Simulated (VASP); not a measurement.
Here is a VASP 6.6.1 calculation.

Contents of INCAR:

```
SYSTEM = In2Te2PtSe2
ALGO = Normal
DIPOL = 0.5 0.5 0.495
EDIFF = 1E-6
ENCUT = 400
GGA = PS
GGA_COMPAT = .False.
IDIPOL = 3
ISIF = 2
ISMEAR = 0
IVDW = 12
LASPH = .True.
LCHARG = .False.
LDIPOL = .True.
LREAL = .False.
LWAVE = .False.
NBANDS = 39
NELM = 120
NELMDL = -8
PREC = Accurate
SIGMA = 0.04
```

Contents of KPOINTS:

```
k-points
0
Gamma
  12 12 1
  0 0 0
```

POSCAR

```
In2Te2PtSe2
1.0
    3.9382096233      0.0000000000      0.0000000000
   -1.9691048117      3.4105895792      0.0000000000
    0.0000000000      0.0000000000     26.3400000000
Te Pt Se In
2 1 2 2
Direct
    0.3333333333      0.6666666667      0.2949662055
    0.6666666667      0.3333333333      0.4001248495
    0.0000000000      0.0000000000      0.3477141519
    0.0000000000      0.0000000000      0.5038400392
    0.0000000000      0.0000000000      0.7078803217
    0.3333333333      0.6666666667      0.5537620213
    0.3333333333      0.6666666667      0.6583031475
```

Potentials or basis: VASP PAW PBE potentials, release 64 (Te, Pt, Se, In_d).

Run with:

```console
$ cat potpaw_PBE.64/Te/POTCAR potpaw_PBE.64/Pt/POTCAR potpaw_PBE.64/Se/POTCAR potpaw_PBE.64/In_d/POTCAR > POTCAR
$ mpirun -np 1 vasp_std > vasp.out
```

(1) Estimate the band gap on the k mesh.

(2) Predict the largest force.

(3) What does it give for the dispersion energy per atom?

Results:

(1) 0.55 eV (least direct gap 0.98 eV).

(2) 0.019 eV/Å.

(3) -0.318 eV.

Caveat: the PAW data sets were made with another functional, which shifts forces and pressure a little; spin-orbit coupling is left out, which moves the levels of the heavy elements.

Cost: the PBEsol+D3(BJ) single point behind this (7 atoms in its input) took 7.4 min (wall time) on one MPI rank of Intel Xeon 8259CL. The host was shared with other jobs, which can slow a run.
